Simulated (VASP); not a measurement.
**Ag: single point with r2SCAN**

System: Ag, a slab with vacuum.

```xyz
6
Lattice="2.9021 0.0000 0.0000 -1.4510 2.5133 0.0000 0.0000 0.0000 26.8477" Properties=species:S:1:pos:R:3 pbc="T T T"
Ag    1.4510    0.8378    7.5000
Ag    0.0000    1.6755    9.8695
Ag    0.0000    0.0000   12.2391
Ag    1.4510    0.8378   14.6086
Ag    0.0000    1.6755   16.9781
Ag    0.0000    0.0000   19.3477
```

This cell differs from its parent crystal: atoms taken out.

| Quantity | Value |
| --- | --- |
| Program | VASP 6.6.1 |
| Task | single point |
| Functional | r2SCAN |
| Potentials or basis | VASP PAW PBE potentials, release 64 (Ag) |
| Cutoff | 520 eV |
| k mesh | 12 × 12 × 1 |
| Occupations | gaussian, width 0.1 eV |
| Spin | no spin polarisation |

| Property | Result |
| --- | --- |
| Largest force | 0.073 eV/Å |
| Band gap on the k mesh | zero (bands 33 and 34 overlap by 6.72 eV) |

Forces on the atoms (eV/Å):
```
Ag   0.000  0.000  0.073
Ag   0.000  0.000  0.007
Ag   0.000  0.000 -0.002
Ag   0.000  0.000  0.002
Ag   0.000  0.000 -0.007
Ag   0.000  0.000 -0.073
```

Levels at points of the mesh, in eV from the Fermi level:
```csv
k point,band 30,band 31,band 32,band 33,band 34,band 35,band 36,band 37
"(0.00, 0.00, 0.00)",-3.72,-3.49,-3.49,-3.34,-3.34,-2.42,-0.59,0.12
"(0.50, 0.00, 0.00)",-3.07,-0.05,0.48,0.95,1.29,1.56,1.70,3.84
```

It took 34 min on 1 thread of Intel(R) Xeon(R) Platinum 8259CL CPU @ 2.50GHz (Skylake/Cascade Lake), on a shared host, peak memory 0.43 GiB.

Caveat: the cell differs from its parent crystal (atoms taken out); the PAW data sets were made with another functional, which shifts forces and pressure a little.
